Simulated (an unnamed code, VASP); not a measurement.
Si7Mo in VASP and in the unnamed code

```
CELL_PARAMETERS angstrom
3.67109 0.00000 0.00000
-1.83555 3.17926 0.00000
0.00000 0.00000 10.98976
ATOMIC_POSITIONS crystal
Si 0.33333 0.66667 0.25534
Si 0.33333 0.66667 0.74466
Si 0.66667 0.33333 0.62577
Si 0.66667 0.33333 0.37423
Si 0.66667 0.33333 0.00000
Si 0.00000 0.00000 0.12581
Si 0.00000 0.00000 0.87419
Mo 0.33333 0.66667 0.50000
```

Alike in both runs: task single point; functional r2SCAN; k mesh 12 × 12 × 4; occupations gaussian, width 0.1 eV; no spin polarisation.

|  | VASP | unnamed code |
| --- | --- | --- |
| version | VASP 6.6.1 | unnamed code |
| potentials or method | VASP PAW PBE potentials, release 64 (Si, Mo_sv) | scalar-relativistic, plane waves, PAW |
| plane-wave cutoff (eV) | 550 | 500 |
| valence electrons in the cell | 42 | 42 |

```csv
,VASP,unnamed code,unnamed code less VASP
gap on the k mesh at the Fermi level (eV),none,none,-
pressure (GPa),-1.6,-1.7,-0.01
"traceless stress, the component that is largest in VASP (GPa)",-0.50,-0.55,-0.047
rms of the force components (eV/Å),0.061,0.064,+0.0032
```

VASP's potentials were made for PBE, not for r2SCAN. Atom by atom the forces differ by 0.008 eV/Å (rms over components). A gap of «none» marks a metal or a gap that the smearing closes.

Time and hardware:

- unnamed code: 26 s of wall time on 1 thread of an Intel Xeon Platinum 8488C (Sapphire Rapids), started by `dft run input.yaml --threads 1 --pin off --max-ram 2560MiB --backend cpu --events-out ev --progress --plain --runs-dir out`.

Each time is that of a single run on a shared host, so it is rough. A run may also have computed things that aren't shown. The unnamed code was a development build.
